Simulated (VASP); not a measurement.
**SiCl: single point with PBE**

The system is SiCl.

```xyz
2
Lattice="3.5600 0.0000 0.0000 0.0000 3.5600 0.0000 0.0000 0.0000 3.5600" Properties=species:S:1:pos:R:3 pbc="T T T"
Si    1.7800    1.7800    1.7800
Cl    0.0000    0.0000    0.0000
```

The cell was generated, and may not be a known phase.

```yaml
Program: VASP 6.6.1
Task: single point
Functional: PBE
Potentials_or_basis: VASP PAW PBE potentials, release 64 (Si, Cl)
Cutoff: 500 eV
k_mesh: 6 × 6 × 6
Occupations: gaussian, width 0.1 eV
Spin: no spin polarisation
Dipole_correction: no
Further_INCAR_settings: ALGO = Normal; EDIFF = 1e-06; NBANDS = 12
```

```
Pressure               : -4.6 GPa
Band gap on the k mesh : zero (an odd number of electrons rules out a gap without spin polarisation)
```

Levels at points of the mesh, in eV from the Fermi level:
| k point | band 1 | band 2 | band 3 | band 4 | band 5 | band 6 | band 7 | band 8 | band 9 | band 10 |
| --- | --- | --- | --- | --- | --- | --- | --- | --- | --- | --- |
| (0.00, 0.00, 0.00) | -16.59 | -7.43 | -3.98 | -3.98 | -3.98 | 3.16 | 3.16 | 3.16 | 4.00 | 4.00 |
| (0.50, 0.00, 0.00) | -16.15 | -8.89 | -3.43 | -3.43 | -2.39 | -1.48 | 1.90 | 1.90 | 6.42 | 7.27 |
| (0.50, 0.50, 0.00) | -15.85 | -6.74 | -6.09 | -6.09 | -3.13 | 1.49 | 1.49 | 2.93 | 5.43 | 7.49 |
| (0.50, 0.50, 0.50) | -15.61 | -5.48 | -4.96 | -4.96 | -4.96 | -1.55 | -1.55 | -1.55 | 9.96 | 9.96 |

Run time: 6.6 s on 1 thread of Intel(R) Xeon(R) Processor (Emerald Rapids) (shared host), peak memory 0.15 GiB.

Caveat: the cell stands under tension; an odd number of electrons without spin polarisation forces a metal; a magnetic or distorted state may lie lower.
